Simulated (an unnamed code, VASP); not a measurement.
## HfO2 in VASP and in the unnamed code

```xyz
3
Lattice="3.0700 0.0000 0.0000 -1.5350 2.6587 0.0000 0.0000 0.0000 32.0000" Properties=species:S:1:pos:R:3 pbc="T T T"
Hf    0.0000    0.0000   16.0000
O     0.0000    1.7725   17.0750
O     1.5350    0.8862   14.9250
```

Alike in both runs: task single point; functional PBE; dispersion D3(BJ); k mesh 9 × 9 × 1; occupations gaussian, width 0.02 eV; no spin polarisation.

|  | VASP | unnamed code |
| --- | --- | --- |
| version | VASP 6.6.1 | unnamed code |
| potentials or method | VASP PAW PBE potentials, release 64 (Hf_pv, O), cutoff 520 eV | scalar-relativistic, plane waves, PAW |
| valence electrons in the cell | 22 | 38 |

|  | VASP | unnamed code | unnamed code less VASP |
| --- | --- | --- | --- |
| gap on the k mesh at the Fermi level (eV) | 4.54 | 4.51 | -0.029 |
| least direct gap on the mesh (eV) | 4.90 | 4.88 | -0.022 |
| rms of the force components (eV/Å) | 0.292 | 0.177 | -0.1142 |

Atom by atom the forces differ by 0.114 eV/Å (rms over components). VASP's potentials hold 22 valence electrons a cell and the unnamed code's 38, so a difference there can come from the potentials and not from the codes.

Neither program's run includes spin-orbit coupling.

Time and hardware:

|  | VASP | unnamed code |
| --- | --- | --- |
| wall time | not given | 5.2 s |
| run on | 1 core | 1 thread |
| processor | Intel Xeon 6975P-C (Granite Rapids) | Arm Neoverse V2 |
| launch command | `mpirun -np 1 vasp_std > vasp.out` | `dft run input.yaml --threads 1 --pin off --max-ram 3072MiB --backend cpu --events-out ev --progress --plain --runs-dir out` |

Each time is that of a single run on a host shared with other jobs, which can slow it. A run may also have computed things that aren't shown. The unnamed code was a development build.
